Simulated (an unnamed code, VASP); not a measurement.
## KCl: VASP beside the unnamed code

```
CELL_PARAMETERS angstrom
0.00000 3.14647 3.14647
3.14647 0.00000 3.14647
3.14647 3.14647 0.00000
ATOMIC_POSITIONS crystal
K 0.00000 0.00000 0.00000
Cl 0.50000 0.50000 0.50000
```

Alike in both runs: task single point; functional PBE; k mesh 5 × 5 × 5; no spin polarisation.

|  | VASP | unnamed code |
| --- | --- | --- |
| version | VASP 6.6.1 | unnamed code |
| potentials or method | VASP PAW PBE potentials, release 64 (K_sv, Cl), cutoff 500 eV | plane waves, PAW |
| occupations | gaussian, width 0.01 eV | fixed |
| valence electrons in the cell | 16 | 16 |

```csv
,VASP,unnamed code,unnamed code less VASP
gap on the k mesh at the Fermi level (eV),5.19,5.19,+0.002
```
